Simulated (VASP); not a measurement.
Set up this calculation in VASP 6.6.1, as the native input.

```yaml
Task: single point
Functional: PBE
Potentials_or_basis: VASP PAW PBE potentials, release 64 (Ga_d, Sb)
Cutoff: 500 eV
k_mesh: 3 × 3 × 3
Occupations: gaussian, width 0.2 eV
Spin: no spin polarisation
Dipole_correction: no
Further_INCAR_settings: ALGO = Normal; EDIFF = 1e-06; NBANDS = 38
```

The structure of GaSb3 lies in POSCAR:

```
GaSb3
1.0
    6.6265772186     -0.0000000030      0.0000000000
   -3.3132886067      5.7387842129      0.0000000000
    0.0000000000      0.0000000000      5.5237381389
Ga Sb
2 6
Direct
    0.3333333333      0.6666666667      0.2500000000
    0.6666666667      0.3333333333      0.7500000000
   -0.0850980907      0.2374334071      0.2500000000
    0.6774685022     -0.0850980907      0.7500000000
    0.7625665929      0.6774685022      0.2500000000
    1.0850980907      0.7625665929      0.7500000000
    0.3225314978      1.0850980907      0.2500000000
    0.2374334071      0.3225314978      0.7500000000
```

The cell was generated, and may not be a known phase.

One way to write it, as run:

INCAR

```
SYSTEM = GaSb3
PREC = Accurate
ENCUT = 500
EDIFF = 1E-6
ISMEAR = 0
SIGMA = 0.2
LREAL = .False.
LASPH = .True.
NELM = 120
ALGO = Normal
ISIF = 2
LWAVE = .False.
LCHARG = .True.
GGA = PE
LELF = .True.
LVHAR = .True.
NBANDS = 38
GGA_COMPAT = .False.
```

KPOINTS

```
Automatic mesh
0
Gamma
  3 3 3
  0 0 0
```

Potentials or basis: VASP PAW PBE potentials, release 64 (Ga_d, Sb).

Launch:

```console
$ cat potpaw_PBE.64/Ga_d/POTCAR potpaw_PBE.64/Sb/POTCAR > POTCAR
$ mpirun -np 1 vasp_std > vasp.out
```

It gave:

```
Pressure               : -0.2 GPa
Largest force          : 0.014 eV/Å
Band gap on the k mesh : zero (bands 28 and 29 overlap by 1.79 eV)
```

Caveat: the k points lie up to 0.38 Å⁻¹ apart, too coarse for converged energies and pressures of a metal; spin-orbit coupling is left out, which moves the levels of the heavy elements.

Wall time 40 s on 1 thread of Intel Xeon 8481C (shared host), peak memory 0.3 GiB.
